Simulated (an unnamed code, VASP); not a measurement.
# One calculation of GaN, two programs

```
Ga N
1.0
     2.96720    0.00000    0.00000
    -1.48360    2.56967    0.00000
     0.00000    0.00000    4.86281
Ga N
2 2
Direct
  0.00000 0.00000 0.00000
  0.00000 0.00000 0.50000
  0.33333 0.66667 0.25000
  0.66667 0.33333 0.75000
```

Change from the starting cell: uniaxial_z strain -3.4%.

Alike in both runs: task single point; functional HSE06; k mesh 6 × 6 × 4; no spin polarisation.

|  | VASP | unnamed code |
| --- | --- | --- |
| version | VASP 6.6.1 | unnamed code |
| potentials or method | VASP PAW PBE potentials, release 64 (Ga_d, N) | plane waves, PAW |
| plane-wave cutoff (eV) | 520 | 420 |
| occupations | gaussian, width 0.01 eV | fixed |
| valence electrons in the cell | 36 | 36 |

VASP gave:

- gap on the k mesh at the Fermi level (eV): 3.21
- pressure (GPa): 9.5
- traceless stress, the component that is largest in VASP (GPa): 16.34

Problem. Estimate the unnamed code's values.

Solution. gap on the k mesh at the Fermi level (eV): 3.22; pressure (GPa): 8.5; traceless stress, the component that is largest in VASP (GPa): 16.30.

The unnamed code's warnings: stress exchange threshold loose, stress scf threshold loose.
